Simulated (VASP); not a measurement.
A run of VASP 6.6.1 is set up as follows.

The input INCAR:

```
SYSTEM = SnO2
ALGO = Normal ; EDIFF = 1E-7
ENCUT = 520 ; ISIF = 2
ISMEAR = 0 ; LASPH = .TRUE.
LCHARG = .FALSE. ; LREAL = .FALSE.
LWAVE = .FALSE. ; NBANDS = 35
NELM = 60 ; PREC = Accurate
SIGMA = 0.05
```

KPOINTS

```
k-points
0
G
  6 6 8
  0 0 0
```

The input POSCAR:

```
SnO2
1.0
    4.7201335122      0.0000000000      0.0000000000
    0.0000000000      4.7206343096      0.0000000000
    0.0000000000      0.0000000000      3.1888226875
Sn O
2 4
Direct
    0.5043370621      0.5050091299      0.5000000000
   -0.0043459583      0.0050168105      0.0000000000
    0.2951776066      0.3144126831      0.0000000000
    0.7631181270      0.1483918864      0.5000000000
    0.2048553974      0.8144410918      0.5000000000
    0.7369148771      0.6483634777      0.0000000000
```

Potentials or basis: VASP PAW LDA potentials, release 64 (Sn_d, O).

Command:

```console
$ cat potpaw_LDA.64/Sn_d/POTCAR potpaw_LDA.64/O/POTCAR > POTCAR
$ mpirun -np 1 vasp_std > vasp.out
```

Q: What does it give for the largest force?

A: 0.548 eV/Å.

Q: What does it give for the pressure?

A: -0.8 GPa.

Q: Estimate the band gap on the k mesh.

A: 1.36 eV.

Forces in eV/Å, atoms in the order of the input:
```
Sn  -0.200 -0.509  0.000
Sn   0.201 -0.510  0.000
O   -0.019  0.204  0.000
O    0.319  0.305  0.000
O    0.018  0.204  0.000
O   -0.320  0.306  0.000
```

Caveat: the cell differs from its parent crystal (atoms displaced along several vibrational modes); spin-orbit coupling is left out, which moves the levels of the heavy elements.

The LDA single point behind this (6 atoms in its input) took 7.2 min on one MPI rank of Intel Xeon 8259CL. The host was shared with other jobs, which can slow a run.
